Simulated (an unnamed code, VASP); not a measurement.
## Yb: VASP beside the unnamed code

File INCAR:

```
PREC = Accurate ; ENCUT = 520
EDIFF = 1E-6 ; ISMEAR = -1
SIGMA = 0.1 ; LREAL = F
LASPH = T ; NELM = 80
ALGO = Normal ; ISIF = 2
LWAVE = F ; LCHARG = T
GGA = CA ; LELF = T
LVHAR = T ; NBANDS = 31
```

The input KPOINTS:

```
Automatic mesh
0
Gamma
  6 6 3
```

The input POSCAR:

```
Yb
1.0
    3.9583600000      0.0198100000     -0.1579400000
   -1.9620300000      3.3369300000      0.0549000000
   -0.2599600000     -0.0457400000      6.3117100000
Yb
2
Direct
    0.3306500000      0.6662400000      0.2471300000
    0.6650641311      0.3304115707      0.7471051828
```

Input for the unnamed code:

```yaml
crystal:
  lattice:
    - [3.95836, 0.01981, -0.15794]
    - [-1.96203, 3.33693, 0.0549]
    - [-0.25996, -0.04574, 6.31171]
  atoms:
    - { symbol: Yb, position: [0.33065, 0.66624, 0.24713] }
    - { symbol: Yb, position: [0.6650641311195767, 0.33041157073298055, 0.7471051828483541] }
basis:
  ecutwfc: 540.0
  xc_grid: 2
kpoints:
  mp_grid:
    grid: [6, 6, 3]
hamiltonian:
  xc: lda
scf:
  convergence:
    dr2_threshold: 1.0e-09
  occupations:
    method: fermi_dirac
    width: 0.1
output:
  forces: true
  stress: true
```

Alike in both runs: task single point; functional LDA; k mesh 6 × 6 × 3; occupations fermi-dirac, width 0.1 eV; no spin polarisation.

|  | VASP | unnamed code |
| --- | --- | --- |
| version | VASP 6.6.1 | unnamed code |
| potentials or method | VASP PAW PBE potentials, release 64 (Yb), cutoff 520 eV | plane waves, PAW |
| valence electrons in the cell | 48 | 48 |

```csv
,VASP,unnamed code,unnamed code less VASP
pressure (GPa),-5.1,-4.4,+0.64
"traceless stress, the component that is largest in VASP (GPa)",0.66,0.61,-0.049
rms of the force components (eV/Å),0.004,0.004,-0.0003
```

VASP's potentials were made for PBE, not for LDA. LDA's correlation is that of Perdew and Zunger in VASP and of Perdew and Wang (1992) in the unnamed code. Atom by atom the forces differ by 0.000 eV/Å (rms over components). The unnamed code's warnings: stress scf threshold loose.

Neither program's run includes spin-orbit coupling.
